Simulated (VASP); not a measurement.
**ZnO2: single point with PBE+D3(BJ)**

ZnO2, a sheet with vacuum:

```
Zn O
1.0
     2.88192    0.00000    0.00000
    -1.44096    2.49582    0.00000
     0.00000    0.00000   21.00000
Zn O
2 4
Direct
  0.66667 0.33333 0.38617
  0.00000 0.00000 0.61383
  0.00000 0.00000 0.43786
  0.33333 0.66667 0.33799
  0.33333 0.66667 0.56214
  0.66667 0.33333 0.66201
```

```json
{
 "Program": "VASP 6.6.1",
 "Task": "single point",
 "Functional": "PBE",
 "Dispersion": "D3(BJ)",
 "Potentials or basis": "VASP PAW PBE potentials, release 64 (Zn, O_h)",
 "Cutoff": "1000 eV",
 "k mesh": "6 × 6 × 1",
 "Occupations": "gaussian, width 0.1 eV",
 "Spin": "collinear spin, ferromagnetic start",
 "Starting moments": "[0.0, 0.0, 1.0, 1.0, 1.0, 1.0] μB"
}
```

```json
{
  "Largest force": "0.519 eV/Å",
  "Band gap on the k mesh": "0.06 eV (least direct gap 0.08 eV)",
  "Net moment": "4.00 μB per cell",
  "Site moments": "Zn +0.23; O +0.58, +0.52 (each value once) μB",
  "Valence electrons inside the program's atomic spheres": "Zn 10.97; O 3.30, 3.31 (each value once)",
  "Dispersion energy per atom": "-0.131 eV"
}
```

Forces on the atoms (eV/Å):
```
Zn   0.000  0.000  0.519
Zn   0.000  0.000 -0.512
O    0.000  0.000 -0.022
O    0.000  0.000 -0.384
O    0.000  0.000  0.018
O    0.000  0.000  0.382
```

Levels at points of the mesh, in eV from the valence-band top:
Spin up:
| k point | band 23 | band 24 | band 25 | band 26 | band 27 | band 28 | band 29 | band 30 |
| --- | --- | --- | --- | --- | --- | --- | --- | --- |
| (0.00, 0.00, 0.00) | -0.34 | -0.34 | -0.32 | -0.32 | 5.63 | 6.15 | 7.63 | 7.97 |
| (0.50, 0.00, 0.00) | -0.99 | -0.86 | -0.46 | -0.39 | 9.47 | 9.54 | 10.34 | 10.53 |
Spin down:
```
           k point  band 19  band 20  band 21  band 22  band 23  band 24  band 25  band 26
(0.00, 0.00, 0.00)    -0.19    -0.16    -0.16     0.00     0.88     0.88     0.91     0.91
(0.50, 0.00, 0.00)    -1.74    -1.68    -1.23    -1.09     0.55     0.72     0.77     0.85
```

Wall time 9.9 min on 1 thread of Intel(R) Xeon(R) Platinum 8375C CPU @ 2.90GHz (Ice Lake), with other jobs on the host, peak memory 0.72 GiB.
